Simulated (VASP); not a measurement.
# SrPb6 in VASP: single point with PBE

Aim: the single point of SrPb6 with PBE.

Everything below comes from runs of VASP 6.6.1. Logs are shortened: lines on timing, memory, paths and dates and some standing lists are left out, and cuts for length are marked.

## (1) The cell of the first run

The cell holds a slab with vacuum, 7 atoms: a = 5.005 Å, b = 5.005 Å, c = 24.507 Å, α = 90.00°, β = 90.00°, γ = 90.00°.

## (2) Single point, PBE (atoms taken out)

Input file INCAR:

```
PREC = Accurate
ENCUT = 400
EDIFF = 1E-6
ISMEAR = 0
SIGMA = 0.1
LREAL = False
LASPH = True
NELM = 120
ALGO = Normal
ISIF = 2
LWAVE = False
LCHARG = True
LDIPOL = True
IDIPOL = 3
DIPOL = 0.5 0.5 0.481
GGA = PE
LELF = True
LVHAR = True
LVACPOTAV = True
NBANDS = 56
GGA_COMPAT = False
NELMDL = -8
```

Input file KPOINTS:

```
regular mesh
0
Gamma
  10 10 1
```

Input file POSCAR:

```
SrPb6
1.0
    5.0048222600      0.0000000000      0.0000000000
    0.0000000000      5.0048222600      0.0000000000
    0.0000000000      0.0000000000     24.5072333256
Pb Sr
6 1
Direct
    0.0000000000      0.5000000000      0.3468363763
    0.5000000000      0.0000000000      0.3468363763
    0.5000000000      0.5000000000      0.4489454588
    0.0000000000      0.5000000000      0.5639484884
    0.5000000000      0.0000000000      0.5639484884
    0.5000000000      0.5000000000      0.6482680705
    0.0000000000      0.0000000000      0.4489454588
```

Potentials or basis: VASP PAW PBE potentials, release 64 (Pb_d, Sr_sv).

Launch:

```bash
cat potpaw_PBE.64/Pb_d/POTCAR potpaw_PBE.64/Sr_sv/POTCAR > POTCAR
mpirun -np 1 vasp_std > vasp.out
```

OUTCAR:

```text
PREC = Accurate
   ENCUT = 400
   EDIFF = 1E-6
   ISMEAR = 0
   LREAL = False
   LASPH = True
   NELM = 120
   ISIF = 2
   GGA = PE
   NELMDL = -8

 ion  position               nearest neighbor table
   1  0.000  0.500  0.347-   3 3.54   7 3.54   7 3.54   3 3.54   2 3.54   2 3.54   2 3.54   2 3.54

   2  0.500  0.000  0.347-   3 3.54   7 3.54   3 3.54   7 3.54   1 3.54   1 3.54   1 3.54   1 3.54

   3  0.500  0.500  0.449-   1 3.54   2 3.54   2 3.54   1 3.54   7 3.54   7 3.54   7 3.54   7 3.54
                             5 3.77   4 3.77   5 3.77   4 3.77
   4  0.000  0.500  0.564-   6 3.25   6 3.25   5 3.54   5 3.54   5 3.54   5 3.54   3 3.77   7 3.77
                             3 3.77   7 3.77
   5  0.500  0.000  0.564-   6 3.25   6 3.25   4 3.54   4 3.54   4 3.54   4 3.54   7 3.77   3 3.77
                             7 3.77   3 3.77
   6  0.500  0.500  0.648-   4 3.25   5 3.25   5 3.25   4 3.25
   7  0.000  0.000  0.449-   1 3.54   2 3.54   1 3.54   2 3.54   3 3.54   3 3.54   3 3.54   3 3.54
                             4 3.77   5 3.77   5 3.77   4 3.77

  LATTYP: Found a simple tetragonal cell.
 ALAT       =     5.0048222600
 C/A-ratio  =     4.8967240099

  Lattice vectors:

 A1 = (   5.0048222600,   0.0000000000,   0.0000000000)
 A2 = (   0.0000000000,   5.0048222600,   0.0000000000)
 A3 = (   0.0000000000,   0.0000000000,  24.5072333256)

Analysis of symmetry for initial positions (statically):
=====================================================================
 Subroutine PRICEL returns:
 Original cell was already a primitive cell.

 Routine SETGRP: Setting up the symmetry group for a
 simple tetragonal supercell.

 Subroutine GETGRP returns: Found  8 space group operations
 (whereof  8 operations were pure point group operations)
 out of a pool of 16 trial point group operations.

The static configuration has the point symmetry C_4v.

Analysis of symmetry for dynamics (positions and initial velocities):
=====================================================================
 Subroutine PRICEL returns:
 Original cell was already a primitive cell.

 Routine SETGRP: Setting up the symmetry group for a
 simple tetragonal supercell.

 Subroutine GETGRP returns: Found  8 space group operations
 (whereof  8 operations were pure point group operations)
 out of a pool of 16 trial point group operations.

The dynamic configuration has the point symmetry C_4v.

 Subroutine INISYM returns: Found  8 space group operations
 (whereof  8 operations are pure point group operations),
 and found     1 'primitive' translations

----------------------------------------------------------------------------------------

                                     Primitive cell

  volume of cell :     613.8632

  direct lattice vectors                    reciprocal lattice vectors
     5.004822260  0.000000000  0.000000000     0.199807295  0.000000000  0.000000000
     0.000000000  5.004822260  0.000000000     0.000000000  0.199807295  0.000000000
     0.000000000  0.000000000 24.507233326     0.000000000  0.000000000  0.040804280

  length of vectors
     5.004822260  5.004822260 24.507233326     0.199807295  0.199807295  0.040804280

  position of ions in fractional coordinates (direct lattice)
     0.000000000  0.500000000  0.346836376
     0.500000000  0.000000000  0.346836376
     0.500000000  0.500000000  0.448945459
     0.000000000  0.500000000  0.563948488
     0.500000000  0.000000000  0.563948488
     0.500000000  0.500000000  0.648268071
     0.000000000  0.000000000  0.448945459

  ion indices of the primitive-cell ions
   primitive index   ion index
                 1           1
                 2           2
                 3           3
                 4           4
                 5           5
                 6           6
                 7           7

----------------------------------------------------------------------------------------

 KPOINTS: regular mesh

Automatic generation of k-mesh.
 Grid dimensions read from file:
 generate k-points for:   10   10    1

 Generating k-lattice:

  Cartesian coordinates                     Fractional coordinates (reciprocal lattice)
     0.019980730  0.000000000  0.000000000     0.100000000  0.000000000  0.000000000
     0.000000000  0.019980730  0.000000000     0.000000000  0.100000000  0.000000000
     0.000000000  0.000000000  0.040804280     0.000000000  0.000000000  1.000000000

  Length of vectors
     0.019980730  0.019980730  0.040804280

  Shift w.r.t. Gamma in fractional coordinates (k-lattice)
     0.000000000  0.000000000  0.000000000

 Subroutine IBZKPT returns following result:
 ===========================================

 Found     21 irreducible k-points:

 Following reciprocal coordinates:
            Coordinates               Weight
  0.000000  0.000000  0.000000      1.000000
  0.100000  0.000000  0.000000      4.000000
  0.200000  0.000000  0.000000      4.000000
  0.300000  0.000000  0.000000      4.000000
  0.400000  0.000000  0.000000      4.000000
  0.500000  0.000000  0.000000      2.000000
[... 13 lines left out ...]
  0.500000  0.400000  0.000000      4.000000
  0.500000  0.500000  0.000000      1.000000
   k-points           NKPTS =     21   k-points in BZ     NKDIM =     21   number of bands    NBANDS=     56
   number of dos      NEDOS =    301   number of ions     NIONS =      7
   total plane-waves  NPLWV = 207360
   dimension x,y,z NGX =    36 NGY =   36 NGZ =  160
   dimension x,y,z NGXF=    72 NGYF=   72 NGZF=  320
   ions per type =               6   1
   NGX,Y,Z   is equivalent  to a cutoff of  11.96, 11.96, 10.85 a.u.
   NGXF,Y,Z  is equivalent  to a cutoff of  23.92, 23.92, 21.71 a.u.
 SYSTEM =  unknown system
   PREC   = accura    normal or accurate (medium, high low for compatibility)
   ISTART =      0    job   : 0-new  1-cont  2-samecut
   ICHARG =      2    charge: 1-file 2-atom 10-const
   ISPIN  =      1    spin polarized calculation?
   LNONCOLLINEAR =      F non collinear calculations
   LSORBIT =      F    spin-orbit coupling
   LASPH  =      T    aspherical Exc in radial PAW
   ENCUT  =  400.0 eV  29.40 Ry    5.42 a.u.   8.16  8.16 39.97*2*pi/ulx,y,z
   NELM   =    120;   NELMIN=  2; NELMDL= -8     # of ELM steps
   EDIFF  = 0.1E-05   stopping-criterion for ELM
   LREAL  =      F    real-space projection
   EDIFFG = 0.1E-04   stopping-criterion for IOM
   NSW    =      0    number of steps for IOM
   IBRION =     -1    ionic relax: 0-MD 1-quasi-New 2-CG
   NFREE  =      0    steps in history (QN), initial steepest desc. (CG)
   ISIF   =      2    stress and relaxation
   ISYM   =      2    0-nonsym 1-usesym 2-fastsym
   POTIM  = 0.5000    time-step for ionic-motion
   TEBEG  =    0.0;   TEEND  =   0.0 temperature during run
   PSTRESS=    0.0 pullay stress
   NELECT =      94.0000    total number of electrons
   NUPDOWN=      -1.0000    fix difference up-down
   EMIN   =  10.00;   EMAX   =-10.00  energy-range for DOS
   EFERMI =   0.00;   METHOD = LEGACY
   ISMEAR =     0;   SIGMA  =   0.10  broadening in eV -4-tet -1-fermi 0-gaus
   EFERMI_NEDOS =   21; number of points for ismear=-14 and -15
   IALGO  =     38    algorithm
   IMIX   =      4    mixing-type and parameters
     AMIX     =   0.40;   BMIX     =  1.00
     AMIX_MAG =   1.60;   BMIX_MAG =  1.00
  volume/ion in A,a.u.               =      87.69       591.79
  Fermi-wavevector in a.u.,A,eV,Ry     =   0.875844  1.655106 10.437073  0.767103
  Thomas-Fermi vector in A             =   1.995572
   LORBIT       =      0    0 simple, 1 ext, 2 COOP (PROOUT), +10 PAW based schemes
   GGA     = PE    functional components
   LHFCALC =     F    Hartree Fock is set to
   AEXX    =    0.0000 exact exchange contribution
   IVDW    =     0    specifies the selected vdW correction
   LEPSILON=     F    determine dielectric tensor
   LRPA    =     F    only Hartree local field effects (RPA)
 non-spin polarized calculation
 Gauss-broadening in eV      SIGMA  =   0.10
  energy-cutoff  :      400.00
  volume of cell :      613.86
 maximum number of plane-waves:     11208
 NGX is ok and might be reduce to    36
   NGX = 17   NGY = 17   NGZ = 79

 dipolmoment           0.000000      0.000000      0.460387 electrons x Angstroem

 number of electron      93.9999976 magnetization

 dipolmoment           0.000000      0.000000     -0.016556 electrons x Angstroem

 Free energy of the ion-electron system (eV)
  ---------------------------------------------------
  ext. energy  EPLUGINS =         0.00000000
  ---------------------------------------------------
  free energy    TOTEN  =       -22.95151351 eV

  energy without entropy =      -22.92842648  energy(sigma->0) =      -22.93997000

 E-fermi :  -0.4066     XC(G=0):  -4.2870

 val. band max:       -0.4071554234   @ k =   0.2000   0.1000   0.0000
 cond. band min:      -0.3863045091   @ k =   0.3000   0.2000   0.0000
 fundamental gap:      0.0208509144
 Fermi energy:        -0.4066454401

 k-point     1 :       0.0000    0.0000    0.0000
  band No.  band energies     occupation
      1     -35.9986      2.00000
      2     -18.0686      2.00000
      3     -18.0499      2.00000
      4     -18.0499      2.00000
      5     -17.2220      2.00000
      6     -17.1916      2.00000
[... 48 lines left out ...]
     55       2.6589      0.00000
     56       3.0277      0.00000

 k-point     2 :       0.1000    0.0000    0.0000
  band No.  band energies     occupation
      1     -35.9985      2.00000
      2     -18.0692      2.00000
      3     -18.0542      2.00000
      4     -18.0534      2.00000
      5     -17.2140      2.00000
      6     -17.1922      2.00000
[... 48 lines left out ...]
     55       2.8304      0.00000
     56       3.1657      0.00000

 k-point     3 :       0.2000    0.0000    0.0000
  band No.  band energies     occupation
      1     -35.9983      2.00000
      2     -18.0710      2.00000
      3     -18.0650      2.00000
      4     -18.0624      2.00000
      5     -17.1934      2.00000
      6     -17.1899      2.00000
[... 995 lines left out ...]
 k-point    20 :       0.5000    0.4000    0.0000
  band No.  band energies     occupation
      1     -35.9975      2.00000
      2     -18.0759      2.00000
      3     -18.0715      2.00000
      4     -18.0703      2.00000
      5     -17.1579      2.00000
      6     -17.1483      2.00000
[... 48 lines left out ...]
     55       3.4823      0.00000
     56       3.7409      0.00000

 k-point    21 :       0.5000    0.5000    0.0000
  band No.  band energies     occupation
      1     -35.9974      2.00000
      2     -18.0757      2.00000
      3     -18.0690      2.00000
      4     -18.0690      2.00000
      5     -17.1497      2.00000
      6     -17.1497      2.00000
[... 48 lines left out ...]
     55       3.5963      0.00000
     56       3.7566      0.00000

------------------------ aborting loop because EDIFF is reached ----------------------------------------

  FORCE on cell =-STRESS in cart. coord.  units (eV):
  Direction    XX          YY          ZZ          XY          YZ          ZX
  --------------------------------------------------------------------------------------
  -------------------------------------------------------------------------------------
  Total       -3.3428800     -3.3428800      0.5431065      0.0000000      0.0000000      0.0000000
  in kB       -8.7248862     -8.7248862      1.4175029      0.0000000      0.0000000      0.0000000
  external PRESSURE =      -5.3440898 kB  Pullay stress =       0.0000000 kB

 VOLUME and BASIS-vectors are now :
 -----------------------------------------------------------------------------
  energy-cutoff  :      400.00
  volume of cell :      613.86
      direct lattice vectors                 reciprocal lattice vectors
     5.004822260  0.000000000  0.000000000     0.199807295  0.000000000  0.000000000
     0.000000000  5.004822260  0.000000000     0.000000000  0.199807295  0.000000000
     0.000000000  0.000000000 24.507233326     0.000000000  0.000000000  0.040804280

 POSITION                                       TOTAL-FORCE (eV/Angst)
 -----------------------------------------------------------------------------------
      0.00000      2.50241      8.50000         0.000000     -0.000000     -0.081400
      2.50241      0.00000      8.50000        -0.000000     -0.000000     -0.081400
      2.50241      2.50241     11.00241        -0.000000      0.000000     -0.522136
      0.00000      2.50241     13.82082        -0.000000      0.000000     -0.040850
      2.50241      0.00000     13.82082        -0.000000     -0.000000     -0.040850
      2.50241      2.50241     15.88726        -0.000000     -0.000000      0.098987
      0.00000      0.00000     11.00241         0.000000     -0.000000      0.667648
 -----------------------------------------------------------------------------------
    total drift:                                0.000000      0.000000     -0.000248

  FREE ENERGIE OF THE ION-ELECTRON SYSTEM (eV)
  ---------------------------------------------------
  free  energy   TOTEN  =       -22.9515135085 eV

  energy  without entropy=      -22.9284264825  energy(sigma->0) =      -22.93997000

 vacuum level on the upper side and lower side of the slab         3.607         3.727
```

Wall time 16 min (1 thread of Intel Xeon Platinum 8259CL at 2.50GHz (Skylake/Cascade Lake), shared host); peak memory 0.68 GiB.

What came out:

```
Free energy            : -22.9515 eV
Largest force          : 0.668 eV/Å
Band gap on the k mesh : zero (bands 47 and 48 overlap by 0.97 eV)
```

Forces in eV/Å, atoms in the order of the input:
```
Pb   0.000  0.000 -0.081
Pb   0.000  0.000 -0.081
Pb   0.000  0.000 -0.522
Pb   0.000  0.000 -0.041
Pb   0.000  0.000 -0.041
Pb   0.000  0.000  0.099
Sr   0.000  0.000  0.668
```

Caveat: the cell differs from its parent crystal (atoms taken out); spin-orbit coupling is left out, which moves the levels of the heavy elements.
